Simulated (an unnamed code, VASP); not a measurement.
B5P in VASP and in the unnamed code

Contents of INCAR:

```
SYSTEM = B5P
PREC     = Accurate       ! precision mode
ENCUT    = 500            ! plane-wave cutoff, eV
EDIFF    = 1E-7           ! SCF threshold, eV
ISMEAR   = 0              ! smearing method
SIGMA    = 0.2            ! smearing width, eV
LREAL    = .False.        ! projectors in reciprocal space
LASPH    = .True.         ! aspherical terms in the spheres
NELM     = 120            ! most SCF steps
ALGO     = Normal         ! electronic algorithm
ISIF     = 3              ! what is computed and relaxed
LWAVE    = .False.        ! write WAVECAR
LCHARG   = .False.        ! write CHGCAR
GGA      = PE             ! functional
IBRION   = 2              ! ionic algorithm
NSW      = 36             ! ionic steps
EDIFFG   = -0.08          ! ionic threshold
GGA_COMPAT= .False.      
NELMIN   = 4
```

File KPOINTS:

```
Automatic mesh
0
Gamma
  5 5 5
  0 0 0
```

File POSCAR:

```
B5P
1.0
   -2.2632188900      2.2632188900      3.2368043600
    2.2632188900     -2.2632188900      3.2368043600
    2.2632188900      2.2632188900     -3.2368043600
B P
5 1
Direct
    0.0000000000      0.0000000000      0.0000000000
    0.7678046800      0.7678046800      0.0000000000
    0.2321953200      0.2321953200      0.0000000000
    0.0749277000      0.5749277000      0.5000000000
    0.4250723000      0.9250723000      0.5000000000
    0.7500000000      0.2500000000      0.5000000000
```

Input for the unnamed code:

```yaml
crystal:
  lattice:
    - [-2.26321889, 2.26321889, 3.23680436]
    - [2.26321889, -2.26321889, 3.23680436]
    - [2.26321889, 2.26321889, -3.23680436]
  atoms:
    - { symbol: B, position: [0.0, 0.0, 0.0] }
    - { symbol: B, position: [0.76780468, 0.76780468, 0.0] }
    - { symbol: B, position: [0.23219532, 0.23219532, 0.0] }
    - { symbol: B, position: [0.0749277, 0.5749277, 0.5] }
    - { symbol: B, position: [0.4250723, 0.9250723, 0.5] }
    - { symbol: P, position: [0.75, 0.25, 0.5] }
basis:
  ecutwfc: 420
kpoints:
  mp_grid: { grid: [5, 5, 5] }
hamiltonian:
  xc: pbe
scf:
  occupations: { method: gaussian, width: 0.2 }
  lower_state_search: "off"
output:
  forces: true
  stress: true
  eigenvalues: true
relax:
  adjacent_minimum: "off"
  f_tol: 0.08
  max_steps: 16
  cell: { stress_tol: 0.8 }
```

Alike in both runs: task relaxation of cell and atoms; functional PBE; k mesh 5 × 5 × 5; occupations gaussian, width 0.2 eV; no spin polarisation.

|  | VASP | unnamed code |
| --- | --- | --- |
| version | VASP 6.6.1 | unnamed code |
| potentials or method | VASP PAW PBE potentials, release 64 (B, P), cutoff 500 eV | scalar-relativistic, plane waves, PAW |
| valence electrons in the cell | 20 | 20 |

|  | VASP | unnamed code | unnamed code less VASP |
| --- | --- | --- | --- |
| gap on the k mesh at the Fermi level, each at its own relaxed structure (eV) | none | none | - |
| relaxed volume (Å³/atom) | 8.24 | 8.29 | +0.042 |
| relaxed cell length with the largest relative difference (Å) | 4.292 | 4.296 | +0.0039 |

A gap of «none» marks a metal or a gap that the smearing closes.

The k mesh is coarse, so the values compare programs but aren't converged. Noted on VASP's run: the volume moved by over 15 %.

Run times:

|  | VASP | unnamed code |
| --- | --- | --- |
| wall time | not given | 37 s |
| run on | 1 core | 1 thread |
| processor | Intel Xeon Platinum 8488C (Sapphire Rapids) | Intel Xeon at 2.5 GHz (Skylake/Cascade Lake) |
| launch command | `mpirun -np 1 vasp_std > vasp.out` | `dft run input.yaml --threads 1 --pin off --max-ram 2560MiB --backend cpu --events-out ev --progress --plain --runs-dir out` |

Each run was timed once on a shared host, so it is rough. The unnamed code's time covers its whole relaxation, of 8 steps. The unnamed code was a development build. These times show the scale of the cost.
